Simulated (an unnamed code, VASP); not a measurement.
## Sb in VASP and in the unnamed code

```xyz
4
Lattice="5.1294 0.0000 0.0000 0.0000 4.1129 0.0000 0.0000 0.0000 29.0217" Properties=species:S:1:pos:R:3 pbc="T T T"
Sb    0.2895    0.0000   10.8902
Sb    2.2752    2.0564   10.8902
Sb    2.8542    2.0564    8.1098
Sb    4.8399    0.0000    8.1098
```

Change from the starting cell: uniaxial_y strain -3.0%.

Alike in both runs: task single point; functional PBE; k mesh 6 × 6 × 1; occupations fermi-dirac, width 0.02 eV; no spin polarisation.

```csv
,VASP,unnamed code
version,VASP 6.6.1,unnamed code
potentials or method,"VASP PAW PBE potentials, release 64 (Sb_d_GW)","plane waves, PAW"
plane-wave cutoff (eV),400,420
valence electrons in the cell,60,60
```

|  | VASP | unnamed code | unnamed code less VASP |
| --- | --- | --- | --- |
| rms of the force components (eV/Å) | 0.156 | 0.157 | +0.0014 |

Atom by atom the forces differ by 0.001 eV/Å (rms over components). With one functional, cell and mesh, what is left measures potentials, basis and numerics.

Neither program's run includes spin-orbit coupling.

Run times:

- unnamed code: 9.3 s of wall time on 4 threads of an Arm Neoverse V1, started by `dft run input.yaml --threads 4 --pin off --max-ram 5529MiB --backend cpu --events-out ev --progress --plain --runs-dir out`.

Each run was timed once on a host shared with other jobs, which can slow it. A run may also have computed things that aren't shown. The unnamed code was a development build. These times show the scale of the cost.
